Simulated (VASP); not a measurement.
# Te2Mo (P6_3/mmc) in VASP: further runs, part 2 of 2

VASP 6.6.1. The steps go on from the part before.

## (3) Single point, LDA+U, collinear spin

File INCAR:

```
SYSTEM = Te2Mo
PREC = Accurate
ENCUT = 500
EDIFF = 1E-6
ISMEAR = 0
SIGMA = 0.05
LREAL = .False.
LASPH = .True.
NELM = 200
ALGO = Normal
ISIF = 2
LWAVE = .False.
LCHARG = .False.
ISPIN = 2
MAGMOM = 0 0 0 0 2 2
LORBIT = 11
LMAXMIX = 4
LDAU = .True.
LDAUTYPE = 2
LDAUL = -1 2
LDAUU = 0 2.5
LDAUJ = 0 0
LDAUPRINT = 1
GGA = CA
NBANDS = 39
GGA_COMPAT = .False.
```

File KPOINTS:

```
Automatic mesh
0
Gamma
  7 7 2
  0 0 0
```

File POSCAR:

```
Te2Mo
1.0
    3.5181997400      0.0000000000      0.0000000000
   -1.7590998700      3.0468503500      0.0000000000
    0.0000000000      0.0000000000     13.9735999500
Te Mo
4 2
Direct
    0.3333333333      0.6666666667      0.6210000000
    0.6666666667      0.3333333333      0.1210000000
    0.3333333333      0.6666666667      0.8790000000
    0.6666666667      0.3333333333      0.3790000000
    0.3333333333      0.6666666667      0.2500000000
    0.6666666667      0.3333333333      0.7500000000
```

Potentials or basis: VASP PAW LDA potentials, release 64 (Te, Mo_sv).

Started as:

```bash
$ cat potpaw_LDA.64/Te/POTCAR potpaw_LDA.64/Mo_sv/POTCAR > POTCAR
$ mpirun -np 1 vasp_std > vasp.out
```

OUTCAR:

```text
SYSTEM = Te2Mo
   PREC = Accurate
   ENCUT = 500
   EDIFF = 1E-6
   ISMEAR = 0
   LREAL = .False.
   LASPH = .True.
   NELM = 200
   ISIF = 2
   ISPIN = 2
   LORBIT = 11
   GGA = CA

 ion  position               nearest neighbor table
   1  0.333  0.667  0.621-   6 2.72   6 2.72   6 2.72   3 3.61
   2  0.667  0.333  0.121-   5 2.72   5 2.72   5 2.72   4 3.61
   3  0.333  0.667  0.879-   6 2.72   6 2.72   6 2.72   1 3.61
   4  0.667  0.333  0.379-   5 2.72   5 2.72   5 2.72   2 3.61
   5  0.333  0.667  0.250-   2 2.72   4 2.72   2 2.72   4 2.72   2 2.72   4 2.72
   6  0.667  0.333  0.750-   1 2.72   3 2.72   1 2.72   3 2.72   1 2.72   3 2.72

  LATTYP: Found a hexagonal cell.
 ALAT       =     3.5181997400
 C/A-ratio  =     3.9718040426

  Lattice vectors:

 A1 = (   3.5181997400,   0.0000000000,   0.0000000000)
 A2 = (  -1.7590998700,   3.0468503500,   0.0000000000)
 A3 = (   0.0000000000,   0.0000000000,  13.9735999500)

Analysis of symmetry for initial positions (statically):
=====================================================================
 Subroutine PRICEL returns:
 Original cell was already a primitive cell.

 Routine SETGRP: Setting up the symmetry group for a
 hexagonal supercell.

 Subroutine GETGRP returns: Found 24 space group operations
 (whereof 12 operations were pure point group operations)
 out of a pool of 24 trial point group operations.

The static configuration has the point symmetry D_3d.
 The point group associated with its full space group is D_6h.

Analysis of symmetry for dynamics (positions and initial velocities):
=====================================================================
 Subroutine PRICEL returns:
 Original cell was already a primitive cell.

 Routine SETGRP: Setting up the symmetry group for a
 hexagonal supercell.

 Subroutine GETGRP returns: Found 24 space group operations
 (whereof 12 operations were pure point group operations)
 out of a pool of 24 trial point group operations.

The dynamic configuration has the point symmetry D_3d.
 The point group associated with its full space group is D_6h.

Analysis of structural, dynamic, and magnetic symmetry:
=====================================================================
 Subroutine PRICEL returns:
 Original cell was already a primitive cell.

 Routine SETGRP: Setting up the symmetry group for a
 hexagonal supercell.

 Subroutine GETGRP returns: Found 24 space group operations
 (whereof 12 operations were pure point group operations)
 out of a pool of 24 trial point group operations.

The overall configuration has the point symmetry D_3d.
 The point group associated with its full space group is D_6h.

 Subroutine INISYM returns: Found 24 space group operations
 (whereof 12 operations are pure point group operations),
 and found     1 'primitive' translations

[... 185 lines left out ...]
  0.0000  0.0000  0.3936 -0.0000 -0.0000
  0.0000 -0.0000 -0.0000  0.4077 -0.0000
 -0.0000 -0.0000 -0.0000 -0.0000  0.3952

 occupancies and eigenvectors

  o =  0.3936  v =  0.0000  0.0000 -1.0000  0.0000 -0.0000  0.0000  0.0000  0.0000  0.0000  0.0000      0.0000  0.0000  0.0000  0.0000  0.0000  0.0000  0.0000  0.0000  0.0000  0.0000
  o =  0.3936  v =  0.0000  0.0000  0.0000  0.0000  0.0000  0.0000  0.0000 -1.0000 -0.0000 -0.0000      0.0000  0.0000  0.0000  0.0000  0.0000  0.0000  0.0000  0.0000  0.0000  0.0000
  o =  0.3951  v =  1.0000  0.0000  0.0000  0.0000  0.0000  0.0000  0.0000  0.0000  0.0000  0.0000      0.0000  0.0000  0.0000  0.0000  0.0000  0.0000  0.0000  0.0000  0.0000  0.0000
  o =  0.3951  v =  0.0000  0.0000  0.0000  0.0000 -1.0000  0.0000  0.0000  0.0000  0.0000  0.0000      0.0000  0.0000  0.0000  0.0000  0.0000  0.0000  0.0000  0.0000  0.0000  0.0000
  o =  0.3952  v =  0.0000  0.0000  0.0000  0.0000  0.0000  1.0000  0.0000  0.0000  0.0000  0.0000      0.0000  0.0000  0.0000  0.0000  0.0000  0.0000  0.0000  0.0000  0.0000  0.0000
  o =  0.3952  v =  0.0000  0.0000  0.0000  0.0000  0.0000  0.0000  0.0000 -0.0000  0.0000  1.0000      0.0000  0.0000  0.0000  0.0000  0.0000  0.0000  0.0000  0.0000  0.0000  0.0000
  o =  0.4077  v =  0.0000  1.0000  0.0000  0.0000  0.0000  0.0000  0.0000  0.0000  0.0000  0.0000      0.0000  0.0000  0.0000  0.0000  0.0000  0.0000  0.0000  0.0000  0.0000  0.0000
  o =  0.4077  v =  0.0000 -0.0000  0.0000  1.0000 -0.0000  0.0000  0.0000  0.0000  0.0000  0.0000      0.0000  0.0000  0.0000  0.0000  0.0000  0.0000  0.0000  0.0000  0.0000  0.0000
  o =  0.4077  v =  0.0000  0.0000  0.0000  0.0000  0.0000  0.0000  1.0000  0.0000  0.0000 -0.0000      0.0000  0.0000  0.0000  0.0000  0.0000  0.0000  0.0000  0.0000  0.0000  0.0000
  o =  0.4077  v =  0.0000  0.0000  0.0000  0.0000  0.0000  0.0000  0.0000  0.0000 -1.0000 -0.0000      0.0000  0.0000  0.0000  0.0000  0.0000  0.0000  0.0000  0.0000  0.0000  0.0000

 number of electron      51.9999997 magnetization       0.0006582

 Free energy of the ion-electron system (eV)
  ---------------------------------------------------
  ext. energy  EPLUGINS =         0.00000000
  ---------------------------------------------------
  free energy    TOTEN  =       -35.21091803 eV

  energy without entropy =      -35.21091803  energy(sigma->0) =      -35.21091803

 E-fermi :   8.3887     XC(G=0): -10.6551

 val. band max:        8.0862149361   @ k =   0.0000   0.0000   0.0000
 cond. band min:       8.8868471470   @ k =   0.2857   0.1429   0.0000
 fundamental gap:      0.8006322109
 Fermi energy:         8.3886898844

 spin component 1

 k-point     1 :       0.0000    0.0000    0.0000
  band No.  band energies     occupation
      1     -52.6631      1.00000
      2     -52.6631      1.00000
      3     -27.0073      1.00000
      4     -27.0072      1.00000
      5     -26.8789      1.00000
      6     -26.8789      1.00000
[... 645 lines left out ...]
     37      13.9364      0.00000
     38      13.9364      0.00000
 Fermi energy:         8.3886898844

 spin component 2

 k-point     1 :       0.0000    0.0000    0.0000
  band No.  band energies     occupation
      1     -52.6631      1.00000
      2     -52.6631      1.00000
      3     -27.0073      1.00000
      4     -27.0073      1.00000
      5     -26.8789      1.00000
      6     -26.8789      1.00000
[... 645 lines left out ...]
     37      13.9365      0.00000
     38      13.9365      0.00000
 [bands above 38 left out]

------------------------ aborting loop because EDIFF is reached ----------------------------------------

  FORCE on cell =-STRESS in cart. coord.  units (eV):
  Direction    XX          YY          ZZ          XY          YZ          ZX
  --------------------------------------------------------------------------------------
  -------------------------------------------------------------------------------------
  Total       -1.9681423     -1.9681423     -1.5178442     -0.0000000      0.0000000     -0.0000000
  in kB      -21.0516990    -21.0516990    -16.2352075     -0.0000000      0.0000000     -0.0000000
  external PRESSURE =     -19.4462019 kB  Pullay stress =       0.0000000 kB

 VOLUME and BASIS-vectors are now :
 -----------------------------------------------------------------------------
  energy-cutoff  :      500.00
  volume of cell :      149.79
      direct lattice vectors                 reciprocal lattice vectors
     3.518199740  0.000000000  0.000000000     0.284236278  0.164103892  0.000000000
    -1.759099870  3.046850350  0.000000000     0.000000000  0.328207783  0.000000000
     0.000000000  0.000000000 13.973599950     0.000000000  0.000000000  0.071563520

 POSITION                                       TOTAL-FORCE (eV/Angst)
 -----------------------------------------------------------------------------------
     -0.00000      2.03123      8.67761         0.000000      0.000000      0.113878
      1.75910      1.01562      1.69081         0.000000     -0.000000      0.113878
     -0.00000      2.03123     12.28279         0.000000      0.000000     -0.113878
      1.75910      1.01562      5.29599         0.000000     -0.000000     -0.113878
     -0.00000      2.03123      3.49340        -0.000000      0.000000      0.000000
      1.75910      1.01562     10.48020        -0.000000      0.000000      0.000000
 -----------------------------------------------------------------------------------
    total drift:                               -0.000000      0.000000     -0.000000

  FREE ENERGIE OF THE ION-ELECTRON SYSTEM (eV)
  ---------------------------------------------------
  free  energy   TOTEN  =       -35.2109180303 eV

  energy  without entropy=      -35.2109180303  energy(sigma->0) =      -35.21091803

 total charge

# of ion       s       p       d       tot
------------------------------------------
    1        1.391   1.988   0.068   3.446
    2        1.391   1.988   0.068   3.446
    3        1.391   1.988   0.068   3.446
    4        1.391   1.988   0.068   3.446
    5        2.264   6.150   3.949  12.363
    6        2.264   6.150   3.949  12.363
--------------------------------------------------
tot         10.092  20.251   8.169  38.512

 magnetization (x)

# of ion       s       p       d       tot
------------------------------------------
    1        0.000   0.000   0.000   0.000
    2        0.000   0.000   0.000   0.000
    3        0.000   0.000   0.000   0.000
    4        0.000   0.000   0.000   0.000
    5       -0.000  -0.000  -0.000  -0.000
    6       -0.000  -0.000  -0.000  -0.000
--------------------------------------------------
tot          0.000   0.000  -0.000  -0.000
```

Run time: 5.8 min. Hardware: 1 thread of Oxide Virtual Turin-like, shared host; peak memory 0.28 GiB.

Results:

```
Free energy                                           : -35.2109 eV
Pressure                                              : -1.9 GPa
Largest force                                         : 0.114 eV/Å
Band gap on the k mesh                                : 0.80 eV (least direct gap 1.25 eV)
Net moment                                            : 0.00 μB per cell
Valence electrons inside the program's atomic spheres : Te 3.45; Mo 12.36
```

Forces in eV/Å, atoms in the order of the input:
```
Te   0.000  0.000  0.114
Te   0.000  0.000  0.114
Te   0.000  0.000 -0.114
Te   0.000  0.000 -0.114
Mo   0.000  0.000  0.000
Mo   0.000  0.000  0.000
```

Eigenvalues of the final occupation matrices:
```tsv
site	spin	trace	eigenvalues
site 5 d	1	2.00	0.39 0.40 0.40 0.41 0.41
site 5 d	2	2.00	0.39 0.40 0.40 0.41 0.41
site 6 d	1	2.00	0.39 0.40 0.40 0.41 0.41
site 6 d	2	2.00	0.39 0.40 0.40 0.41 0.41
```

Caveat: spin-orbit coupling is left out, which moves the levels of the heavy elements; the U is typed as a test and isn't derived for this compound. A k mesh can miss the band edges.

## (4) Single point, LDA+U, collinear spin

File INCAR:

```
SYSTEM = Te2Mo
PREC = Accurate ; ENCUT = 500
EDIFF = 1E-6 ; ISMEAR = 0
SIGMA = 0.05 ; LREAL = .FALSE.
LASPH = .TRUE. ; NELM = 200
ALGO = Normal ; ISIF = 2
LWAVE = .FALSE. ; LCHARG = .FALSE.
ISPIN = 2 ; MAGMOM = 0 0 0 0 1 1
LORBIT = 11 ; NUPDOWN = 2.0
LMAXMIX = 4 ; LDAU = .TRUE.
LDAUTYPE = 2 ; LDAUL = -1 2
LDAUU = 0 2.5 ; LDAUJ = 0 0
LDAUPRINT = 1 ; GGA = CA
NBANDS = 39 ; GGA_COMPAT = .FALSE.
```

File KPOINTS:

```
regular mesh
0
G
  7 7 2
  0 0 0
```

POSCAR is that of step 3.

Started as:

```bash
$ cat potpaw_LDA.64/Te/POTCAR potpaw_LDA.64/Mo_sv/POTCAR > POTCAR
$ mpirun -np 1 vasp_std > vasp.out
```

Wall time 4.7 min (1 thread of Oxide Virtual Turin-like, shared host); peak memory 0.28 GiB.

Results (log left out):

| Property | Result |
| --- | --- |
| Free energy | -34.0994 eV |
| Pressure | 0.2 GPa |
| Largest force | 0.122 eV/Å |
| Net moment | 2.00 μB per cell |
| Site moments | Te -0.00; Mo +0.87 μB |
| Valence electrons inside the program's atomic spheres | Te 3.44; Mo 12.39 |

Forces on the atoms (eV/Å):
```
Te   0.000  0.000 -0.122
Te   0.000  0.000 -0.122
Te   0.000  0.000  0.122
Te   0.000  0.000  0.122
Mo   0.000  0.000  0.000
Mo   0.000  0.000  0.000
```

Stress tensor (GPa, compression positive):
```
 0.72  0.00  0.00
 0.00  0.72  0.00
 0.00  0.00 -0.71
```

Eigenvalues of the final occupation matrices:
```
    site  spin  trace               eigenvalues
site 5 d     1   2.44  0.42 0.42 0.49 0.49 0.62
site 5 d     2   1.58  0.26 0.28 0.28 0.38 0.38
site 6 d     1   2.44  0.42 0.42 0.49 0.49 0.62
site 6 d     2   1.58  0.26 0.28 0.28 0.38 0.38
```

Caveat: spin-orbit coupling is left out, which moves the levels of the heavy elements; the total moment is fixed, so each spin has its own Fermi level and the state may be an excited one; the U is typed as a test and isn't derived for this compound.

## (5) Summary

```csv
spin,fixed moment (μB),pressure (GPa),moment (μB),largest force (eV/Å)
"collinear, zero start",0.0,-2.0,0.00,0.11
collinear,-,-1.9,0.00,0.11
collinear,2.0,0.2,2.00,0.12
```

Alike in all rows: task single point; level LDA+U; potentials or basis VASP PAW LDA potentials, release 64 (Te, Mo_sv); Mo d U = 2.5 eV; cell as given; k mesh 7 × 7 × 2; cutoff (eV) 500; smearing gaussian 0.05 eV.

Caveats: spin-orbit coupling is left out, which moves the levels of the heavy elements; the U is typed as a test and isn't derived for this compound; the total moment is fixed, so each spin has its own Fermi level (at least some runs); the total moment is fixed, so each spin has its own Fermi level and the state may be an excited one (at least some runs).

Absolute energies hang on the potentials; compare differences alone.
